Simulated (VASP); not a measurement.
ZnNi3C, 5 atoms in the cell. The structure is cubic, space group Pm-3m (No. 221). The conventional cell has a = 3.765 Å, b = 3.765 Å, c = 3.765 Å, α = 90.00°, β = 90.00°, γ = 90.00°. Zn (site symmetry m-3m) has 12 Ni at 2.66 Å and 8 C at 3.26 Å within 3.5 Å. C (site symmetry m-3m) has 6 Ni at 1.88 Å within 2.5 Å. Ni (site symmetry 4/mmm) has 2 C at 1.88 Å within 2.5 Å. 

* Program: VASP 6.6.1
* Task: single point
* Functional: r2SCAN
* Potentials or basis: VASP PAW PBE potentials, release 64 (Zn, C, Ni)
* Cutoff: 660 eV
* k mesh: 9 × 9 × 9
* Occupations: methfessel-paxton, width 0.1876 eV
* Spin: no spin polarisation
* Dipole correction: no
* Further INCAR settings: ALGO = Normal; EDIFF = 1e-06; NBANDS = 31

Potentials or basis: VASP PAW PBE potentials, release 64 (Zn, C, Ni).

The run is started by

```sh
$ cat potpaw_PBE.64/Zn/POTCAR potpaw_PBE.64/C/POTCAR potpaw_PBE.64/Ni/POTCAR > POTCAR
$ cp INCAR.step1 INCAR
$ mpirun -np 1 vasp_std > vasp.out
$ cp INCAR.step2 INCAR
$ mpirun -np 1 vasp_std > vasp.out
```

Hardware: 1 thread of Intel Xeon 8481C, with other jobs on the host.

**Question.** How long does it take, and how much memory?

**Answer.** Wall time 3 min on 1 thread of Intel Xeon 8481C (shared host), peak memory 0.23 GiB. Counts: k points 35.
